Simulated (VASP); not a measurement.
# BAs (gw) (R3m) in VASP: further runs

The runs below take BAs (gw) through single point, with PBEsol.

Program: VASP 6.6.1. These are calculated values, not measurements. Logs are shortened: lines on timing, memory, paths and dates and some standing lists are left out, and cuts for length are marked.

## 1. The cell of the first run

It takes space group R3m (No. 160, trigonal). Conventional cell: a = 3.405 Å, b = 3.405 Å, c = 8.239 Å, α = 90.00°, β = 90.00°, γ = 120.00°. B (site symmetry 3m) has 4 As at 2.07 to 2.08 Å within 2.7 Å. Within 2.7 Å of As (site symmetry 3m) lie 4 B at 2.07 to 2.08 Å.

## 2. Single point, PBEsol

INCAR

```
SYSTEM = BAs
PREC = Accurate ; ENCUT = 500
EDIFF = 1E-6 ; ISMEAR = 0
SIGMA = 0.01 ; LREAL = .False.
LASPH = .True. ; NELM = 120
ALGO = Normal ; ISIF = 2
LWAVE = .False. ; LCHARG = .False.
GGA = PS ; NBANDS = 11
GGA_COMPAT = .False.
```

KPOINTS

```
Automatic mesh
0
Gamma
  6 6 6
  0 0 0
```

POSCAR

```
BAs
1.0
   -0.0195278643      2.3881802424      2.3881802424
    2.3881802424     -0.0195278643      2.3881802424
    2.3881802424      2.3881802424     -0.0195278643
B As
1 1
Direct
   -0.0003700112     -0.0003700112     -0.0003700112
    0.2503700112      0.2503700112      0.2503700112
```

Potentials or basis: VASP PAW PBE potentials, release 64 (B, As).

Command:

```sh
> cat potpaw_PBE.64/B/POTCAR potpaw_PBE.64/As/POTCAR > POTCAR
> mpirun -np 1 vasp_std > vasp.out
```

OUTCAR:

```text
SYSTEM = BAs
   PREC = Accurate
   ENCUT = 500
   EDIFF = 1E-6
   ISMEAR = 0
   LREAL = .False.
   LASPH = .True.
   NELM = 120
   ISIF = 2
   GGA = PS

 ion  position               nearest neighbor table
   1  1.000  1.000  1.000-   2 2.07   2 2.08   2 2.08   2 2.08
   2  0.250  0.250  0.250-   1 2.07   1 2.08   1 2.08   1 2.08

  LATTYP: Found a trigonal (rhomboedric) cell.
 ALAT       =     3.3774533421
 COS(alpha) =     0.4918066781

  Lattice vectors:

 A1 = (  -0.0195278643,   2.3881802424,   2.3881802424)
 A2 = (   2.3881802424,  -0.0195278643,   2.3881802424)
 A3 = (   2.3881802424,   2.3881802424,  -0.0195278643)

Analysis of symmetry for initial positions (statically):
=====================================================================
 Subroutine PRICEL returns:
 Original cell was already a primitive cell.

 Routine SETGRP: Setting up the symmetry group for a
 trigonal (rhombohedral) supercell.

 Subroutine GETGRP returns: Found  6 space group operations
 (whereof  6 operations were pure point group operations)
 out of a pool of 12 trial point group operations.

The static configuration has the point symmetry C_3v.

Analysis of symmetry for dynamics (positions and initial velocities):
=====================================================================
 Subroutine PRICEL returns:
 Original cell was already a primitive cell.

 Routine SETGRP: Setting up the symmetry group for a
 trigonal (rhombohedral) supercell.

 Subroutine GETGRP returns: Found  6 space group operations
 (whereof  6 operations were pure point group operations)
 out of a pool of 12 trial point group operations.

The dynamic configuration has the point symmetry C_3v.

 Subroutine INISYM returns: Found  6 space group operations
 (whereof  6 operations are pure point group operations),
 and found     1 'primitive' translations

----------------------------------------------------------------------------------------

                                     Primitive cell

  volume of cell :      27.5756

  direct lattice vectors                    reciprocal lattice vectors
    -0.019527864  2.388180242  2.388180242    -0.206813852  0.208518886  0.208518886
     2.388180242 -0.019527864  2.388180242     0.208518886 -0.206813852  0.208518886
     2.388180242  2.388180242 -0.019527864     0.208518886  0.208518886 -0.206813852

  length of vectors
     3.377453342  3.377453342  3.377453342     0.360183593  0.360183593  0.360183593

  position of ions in fractional coordinates (direct lattice)
     0.999629989  0.999629989  0.999629989
     0.250370011  0.250370011  0.250370011

  ion indices of the primitive-cell ions
   primitive index   ion index
                 1           1
                 2           2

----------------------------------------------------------------------------------------

 KPOINTS: Automatic mesh

Automatic generation of k-mesh.
 Grid dimensions read from file:
 generate k-points for:    6    6    6

 Generating k-lattice:

  Cartesian coordinates                     Fractional coordinates (reciprocal lattice)
    -0.034468975  0.034753148  0.034753148     0.166666667  0.000000000 -0.000000000
     0.034753148 -0.034468975  0.034753148     0.000000000  0.166666667 -0.000000000
     0.034753148  0.034753148 -0.034468975     0.000000000  0.000000000  0.166666667

  Length of vectors
     0.060030599  0.060030599  0.060030599

  Shift w.r.t. Gamma in fractional coordinates (k-lattice)
     0.000000000  0.000000000  0.000000000

 Subroutine IBZKPT returns following result:
 ===========================================

 Found     32 irreducible k-points:

 Following reciprocal coordinates:
            Coordinates               Weight
  0.000000  0.000000  0.000000      1.000000
  0.166667  0.000000 -0.000000      6.000000
  0.333333  0.000000  0.000000      6.000000
  0.500000  0.000000 -0.000000      3.000000
  0.166667  0.166667 -0.000000      6.000000
  0.333333  0.166667  0.000000     12.000000
[... 16 lines left out ...]
  0.500000  0.500000  0.166667      6.000000
 -0.333333  0.500000  0.166667     12.000000
 [... further k-points ...]
   k-points           NKPTS =     32   k-points in BZ     NKDIM =     32   number of bands    NBANDS=     11
   number of dos      NEDOS =    301   number of ions     NIONS =      2
   total plane-waves  NPLWV =  21952
   dimension x,y,z NGX =    28 NGY =   28 NGZ =   28
   dimension x,y,z NGXF=    56 NGYF=   56 NGZF=   56
   ions per type =               1   1
   NGX,Y,Z   is equivalent  to a cutoff of  13.78, 13.78, 13.78 a.u.
   NGXF,Y,Z  is equivalent  to a cutoff of  27.56, 27.56, 27.56 a.u.
 SYSTEM =  BAs
   PREC   = accura    normal or accurate (medium, high low for compatibility)
   ISTART =      0    job   : 0-new  1-cont  2-samecut
   ICHARG =      2    charge: 1-file 2-atom 10-const
   ISPIN  =      1    spin polarized calculation?
   LNONCOLLINEAR =      F non collinear calculations
   LSORBIT =      F    spin-orbit coupling
   LASPH  =      T    aspherical Exc in radial PAW
   ENCUT  =  500.0 eV  36.75 Ry    6.06 a.u.   6.16  6.16  6.16*2*pi/ulx,y,z
   NELM   =    120;   NELMIN=  2; NELMDL= -5     # of ELM steps
   EDIFF  = 0.1E-05   stopping-criterion for ELM
   LREAL  =      F    real-space projection
   EDIFFG = 0.1E-04   stopping-criterion for IOM
   NSW    =      0    number of steps for IOM
   IBRION =     -1    ionic relax: 0-MD 1-quasi-New 2-CG
   NFREE  =      0    steps in history (QN), initial steepest desc. (CG)
   ISIF   =      2    stress and relaxation
   ISYM   =      2    0-nonsym 1-usesym 2-fastsym
   POTIM  = 0.5000    time-step for ionic-motion
   TEBEG  =    0.0;   TEEND  =   0.0 temperature during run
   PSTRESS=    0.0 pullay stress
   NELECT =       8.0000    total number of electrons
   NUPDOWN=      -1.0000    fix difference up-down
   EMIN   =  10.00;   EMAX   =-10.00  energy-range for DOS
   EFERMI =   0.00;   METHOD = LEGACY
   ISMEAR =     0;   SIGMA  =   0.01  broadening in eV -4-tet -1-fermi 0-gaus
   EFERMI_NEDOS =   21; number of points for ismear=-14 and -15
   IALGO  =     38    algorithm
   IMIX   =      4    mixing-type and parameters
     AMIX     =   0.40;   BMIX     =  1.00
     AMIX_MAG =   1.60;   BMIX_MAG =  1.00
  volume/ion in A,a.u.               =      13.79        93.04
  Fermi-wavevector in a.u.,A,eV,Ry     =   1.083751  2.047993 15.980273  1.174517
  Thomas-Fermi vector in A             =   2.219825
   LORBIT       =      0    0 simple, 1 ext, 2 COOP (PROOUT), +10 PAW based schemes
   GGA     = PS    functional components
   LHFCALC =     F    Hartree Fock is set to
   AEXX    =    0.0000 exact exchange contribution
   IVDW    =     0    specifies the selected vdW correction
   LEPSILON=     F    determine dielectric tensor
   LRPA    =     F    only Hartree local field effects (RPA)
 non-spin polarized calculation
 Gauss-broadening in eV      SIGMA  =   0.01
  energy-cutoff  :      500.00
  volume of cell :       27.58
 maximum number of plane-waves:       719
 NGX is ok and might be reduce to    28
   NGX = 13   NGY = 13   NGZ = 13

 number of electron       8.0000000 magnetization

 Free energy of the ion-electron system (eV)
  ---------------------------------------------------
  ext. energy  EPLUGINS =         0.00000000
  ---------------------------------------------------
  free energy    TOTEN  =       -12.18009582 eV

  energy without entropy =      -12.18009582  energy(sigma->0) =      -12.18009582

 E-fermi :   6.1134     XC(G=0): -10.6784

 val. band max:        5.9832497461   @ k =   0.0000   0.0000   0.0000
 cond. band min:       7.1081893029   @ k =   0.3333   0.3333   0.0000
 fundamental gap:      1.1249395568
 Fermi energy:         6.1133961186

 k-point     1 :       0.0000    0.0000    0.0000
  band No.  band energies     occupation
      1      -9.4110      2.00000
      2       5.8897      2.00000
      3       5.8897      2.00000
      4       5.9832      2.00000
      5       9.0822      0.00000
      6       9.0822      0.00000
      7       9.2434      0.00000
      8      10.4804      0.00000
      9      15.2111      0.00000
     10      18.8005      0.00000
     11      18.8005      0.00000

 k-point     2 :       0.1667    0.0000   -0.0000
  band No.  band energies     occupation
      1      -8.9652      2.00000
      2       2.9276      2.00000
      3       5.2253      2.00000
      4       5.2958      2.00000
      5       9.1573      0.00000
      6       9.9636      0.00000
      7      10.1124      0.00000
      8      12.4276      0.00000
      9      16.6242      0.00000
     10      17.0585      0.00000
     11      17.1903      0.00000

 k-point     3 :       0.3333    0.0000    0.0000
  band No.  band energies     occupation
      1      -7.7213      2.00000
      2      -0.8200      2.00000
      3       4.4162      2.00000
      4       4.4634      2.00000
      5       8.7264      0.00000
      6      10.6457      0.00000
      7      10.7505      0.00000
      8      14.4528      0.00000
      9      17.1432      0.00000
     10      17.7047      0.00000
     11      17.9783      0.00000
[... 267 lines left out ...]
 k-point    23 :       0.5000    0.5000    0.1667
  band No.  band energies     occupation
      1      -5.7993      2.00000
      2      -1.7570      2.00000
      3       0.9686      2.00000
      4       2.2136      2.00000
      5       7.5806      0.00000
      6       9.7604      0.00000
      7      15.0174      0.00000
      8      15.3016      0.00000
      9      18.1395      0.00000
     10      21.3999      0.00000
     11      22.0298      0.00000

 k-point    24 :      -0.3333    0.5000    0.1667
  band No.  band energies     occupation
      1      -5.1601      2.00000
      2      -2.2203      2.00000
      3       0.7765      2.00000
      4       0.9791      2.00000
      5       9.5632      0.00000
      6       9.8434      0.00000
      7      14.3946      0.00000
      8      14.7268      0.00000
      9      18.0750      0.00000
     10      21.3452      0.00000
     11      21.5955      0.00000

 [... further k-points ...]

------------------------ aborting loop because EDIFF is reached ----------------------------------------

  FORCE on cell =-STRESS in cart. coord.  units (eV):
  Direction    XX          YY          ZZ          XY          YZ          ZX
  --------------------------------------------------------------------------------------
  -------------------------------------------------------------------------------------
  Total       -0.2607330     -0.2607330     -0.2607330      0.2030880      0.2030880      0.2030880
  in kB      -15.1488969    -15.1488969    -15.1488969     11.7996547     11.7996547     11.7996547
  external PRESSURE =     -15.1488969 kB  Pullay stress =       0.0000000 kB

 VOLUME and BASIS-vectors are now :
 -----------------------------------------------------------------------------
  energy-cutoff  :      500.00
  volume of cell :       27.58
      direct lattice vectors                 reciprocal lattice vectors
    -0.019527864  2.388180242  2.388180242    -0.206813852  0.208518886  0.208518886
     2.388180242 -0.019527864  2.388180242     0.208518886 -0.206813852  0.208518886
     2.388180242  2.388180242 -0.019527864     0.208518886  0.208518886 -0.206813852

 POSITION                                       TOTAL-FORCE (eV/Angst)
 -----------------------------------------------------------------------------------
      4.75507      4.75507      4.75507        -0.001211     -0.001211     -0.001211
      1.19097      1.19097      1.19097         0.001211      0.001211      0.001211
 -----------------------------------------------------------------------------------
    total drift:                                0.000070      0.000070      0.000070

  FREE ENERGIE OF THE ION-ELECTRON SYSTEM (eV)
  ---------------------------------------------------
  free  energy   TOTEN  =       -12.1800958195 eV

  energy  without entropy=      -12.1800958195  energy(sigma->0) =      -12.18009582
```

Wall time 9.8 s (1 thread of Intel Xeon Platinum 8375C at 2.90GHz (Ice Lake), shared host); peak memory 0.16 GiB.

What came out:

| Property | Result |
| --- | --- |
| Free energy | -12.1801 eV |
| Pressure | -1.5 GPa |
| Band gap on the k mesh | 1.12 eV, indirect (least direct gap 3.10 eV) |

Forces in eV/Å, atoms in the order of the input:
```
B   -0.001 -0.001 -0.001
As   0.001  0.001  0.001
```

Stress tensor (GPa, compression positive):
```
-1.51  1.18  1.18
 1.18 -1.51  1.18
 1.18  1.18 -1.51
```

Caveat: the PAW data sets were made with another functional, which shifts forces and pressure a little. A k mesh can miss the band edges.

## 3. Single point, PBEsol

INCAR

```
PREC = Accurate
ENCUT = 500
EDIFF = 1E-6
ISMEAR = 0
SIGMA = 0.01
LREAL = False
LASPH = True
NELM = 120
ALGO = Normal
ISIF = 2
LWAVE = False
LCHARG = False
GGA = PS
NBANDS = 11
GGA_COMPAT = False
```

KPOINTS

```
regular mesh
0
Gamma
  6 6 6
```

POSCAR is that of step 2.

Potentials or basis: VASP PAW PBE potentials, release 64 (B, As).

Command:

```sh
> cat potpaw_PBE.64/B/POTCAR potpaw_PBE.64/As/POTCAR > POTCAR
> mpirun -np 1 vasp_std > vasp.out
```

Wall time 9.2 s (1 thread of Intel Xeon Platinum 8375C at 2.90GHz (Ice Lake), shared host); peak memory 0.15 GiB.

Results (log left out):

```
Free energy            : -12.1801 eV
Pressure               : -1.5 GPa
Band gap on the k mesh : 1.12 eV, indirect (least direct gap 3.10 eV)
```

Forces in eV/Å, atoms in the order of the input:
```
B   -0.001 -0.001 -0.001
As   0.001  0.001  0.001
```

Stress tensor (GPa, compression positive):
```
-1.51  1.18  1.18
 1.18 -1.51  1.18
 1.18  1.18 -1.51
```

Levels at points of the mesh, in eV from the valence-band top:
```csv
k point,band 1,band 2,band 3,band 4,band 5,band 6,band 7,band 8,band 9
"(0.00, 0.00, 0.00)",-15.39,-0.09,-0.09,0.00,3.10,3.10,3.26,4.50,9.23
"(0.50, 0.00, 0.00)",-12.58,-8.81,-1.86,-1.83,2.57,4.62,4.72,8.64,12.38
"(0.50, 0.50, 0.00)",-11.26,-8.53,-4.18,-4.06,1.19,1.36,11.13,11.19,12.62
"(0.50, 0.50, 0.50)",-12.47,-8.80,-1.95,-1.95,2.36,4.58,4.58,8.55,12.44
```

Caveat: the PAW data sets were made with another functional, which shifts forces and pressure a little. A hybrid or GW would open this gap; PBEsol tends to underestimate it.
